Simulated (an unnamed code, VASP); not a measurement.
Two plane-wave programs on Co3Si

The input INCAR:

```
ALGO = Fast ; EDIFF = 1E-6
ENCUT = 520 ; GGA = PS
ISIF = 2 ; ISMEAR = 0
LASPH = T ; LCHARG = F
LREAL = F ; LWAVE = F
NBANDS = 41 ; NELM = 100
PREC = Accurate ; SIGMA = 0.15
```

Contents of KPOINTS:

```
k-points
0
Gamma
  12 12 10
```

The input POSCAR:

```
Co3Si
1.0
    4.8891302239      0.0000000000      0.0000000000
   -2.4445651119      4.2341109763      0.0000000000
    0.0000000000      0.0000000000      3.9040737741
Co Si
6 2
Direct
    0.1664189026      0.3328378052      0.7500000000
    0.6671621948      0.8335810974      0.7500000000
    0.1664189026      0.8335810974      0.7500000000
    0.8335810974      0.6671621948      0.2500000000
    0.3328378052      0.1664189026      0.2500000000
    0.8335810974      0.1664189026      0.2500000000
    0.6666666667      0.3333333333      0.8076321076
    0.3333333333      0.6666666667      0.3076321076
```

Input for the unnamed code:

```yaml
crystal:
  lattice:
    - [4.8891302239, 0.0, 0.0]
    - [-2.4445651119, 4.2341109763, 0.0]
    - [0.0, 0.0, 3.9040737741]
  atoms:
    - { symbol: Co, position: [0.1664189026, 0.3328378052, 0.75] }
    - { symbol: Co, position: [0.6671621948, 0.8335810974, 0.75] }
    - { symbol: Co, position: [0.1664189026, 0.8335810974, 0.75] }
    - { symbol: Co, position: [0.8335810974, 0.6671621948, 0.25] }
    - { symbol: Co, position: [0.3328378052, 0.1664189026, 0.25] }
    - { symbol: Co, position: [0.8335810974, 0.1664189026, 0.25] }
    - { symbol: Si, position: [0.6666666667, 0.3333333333, 0.8076321076] }
    - { symbol: Si, position: [0.3333333333, 0.6666666667, 0.3076321076] }
basis:
  ecutwfc: 420
kpoints:
  mp_grid: { grid: [12, 12, 10] }
hamiltonian:
  xc: pbesol
scf:
  occupations: { method: gaussian, width: 0.15 }
output:
  forces: true
  stress: true
  eigenvalues: true
  write_density: true
  write_potential: true
  elf: true
  volumetric_format: npy
```

Change from the starting cell: all Si atoms moved +0.225 Å, as atom 7 along Cartesian [0 0 1].

Alike in both runs: task single point; functional PBEsol; k mesh 12 × 12 × 10; occupations gaussian, width 0.15 eV; no spin polarisation.

```csv
,VASP,unnamed code
version,VASP 6.6.1,unnamed code
potentials or method,"VASP PAW PBE potentials, release 64 (Co, Si)","scalar-relativistic, plane waves, PAW"
plane-wave cutoff (eV),520,420
valence electrons in the cell,62,110
```

|  | VASP | unnamed code | unnamed code less VASP |
| --- | --- | --- | --- |
| gap on the k mesh at the Fermi level (eV) | none | none | - |
| pressure (GPa) | 3.7 | 3.9 | +0.16 |
| traceless stress, the component that is largest in VASP (GPa) | 3.18 | 3.17 | -0.005 |
| rms of the force components (eV/Å) | 0.912 | 0.895 | -0.0172 |

VASP's potentials were made for PBE, not for PBEsol. Atom by atom the forces differ by 0.023 eV/Å (rms over components). A gap of «none» marks a metal or a gap that the smearing closes. VASP's potentials hold 62 valence electrons a cell and the unnamed code's 110, so a difference there can come from the potentials and not from the codes.

Cost of the runs:

- unnamed code: 14 s of wall time on 2 threads of an AMD EPYC 9R45 (Zen 5), started by `dft run input.yaml --threads 2 --pin off --max-ram 5120MiB --backend cpu --events-out ev --progress --plain --runs-dir out`.

Each time is that of a single run on a host shared with other jobs, which can slow it. A run may also have computed things that aren't shown. The unnamed code was a development build. These times show the scale of the cost.
